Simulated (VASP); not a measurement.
The system is MnSi.

```
Mn Si
1.0
     4.48425    0.00000    0.00000
     0.00000    4.48425    0.00000
     0.00000    0.00000    4.48425
Mn Si
4 4
Direct
  0.36354 0.13646 0.86354
  0.13646 0.86354 0.36354
  0.86354 0.36354 0.13646
  0.63646 0.63646 0.63646
  0.65422 0.84578 0.15422
  0.84578 0.15422 0.65422
  0.15422 0.65422 0.84578
  0.34578 0.34578 0.34578
```

```yaml
Program: VASP 6.6.1
Task: relaxation of cell and atoms
Functional: LDA
Potentials_or_basis: VASP PAW LDA potentials, release 64 (Mn_pv, Si)
Cutoff: 600 eV
k_mesh: 4 × 4 × 4
Occupations: gaussian, width 0.1 eV
Spin: no spin polarisation
```

At the start: pressure -9.5 GPa; volume 11.27 Å³/atom.

**Question.** Where does the relaxation end?

**Answer.** Over 5 steps the energy falls by 14.4 meV/atom and the volume is 10.81 Å³/atom (-4.1 %); space group P2_13 (No. 198, to 0.1 Å) before and after.

The path:
| step | energy change (eV) | largest force (eV/Å) | pressure (GPa) | volume (Å³) |
| --- | --- | --- | --- | --- |
| 1 | 0.0000 | 0.1004 | -9.52 | 90.17 |
| 2 | 0.1282 | 0.4400 | 16.71 | 81.71 |
| 3 | -0.1117 | 0.1856 | -0.13 | 86.61 |
| 4 | -0.1118 | 0.1888 | 0.08 | 86.54 |
| 5 | -0.1154 | 0.0384 | 0.05 | 86.46 |

Final structure:
```
Mn Si
1.0
     4.42190    0.00000    0.00000
     0.00000    4.42190    0.00000
     0.00000    0.00000    4.42190
Mn Si
4 4
Direct
  0.36242 0.13758 0.86242
  0.13758 0.86242 0.36242
  0.86242 0.36242 0.13758
  0.63758 0.63758 0.63758
  0.65466 0.84534 0.15466
  0.84534 0.15466 0.65466
  0.15466 0.65466 0.84534
  0.34534 0.34534 0.34534
```

Caveat: the run has no spin polarisation; the relaxation stopped at a loose force limit of 0.05 eV/Å, so its end isn't a converged minimum.

Run time: the LDA cell relaxation behind this (8 atoms in its input) took 4.7 min on one MPI rank of AMD EPYC 7R43 (Zen 3). Command: `mpirun -np 1 vasp_std > vasp.out`. The host was shared with other jobs.
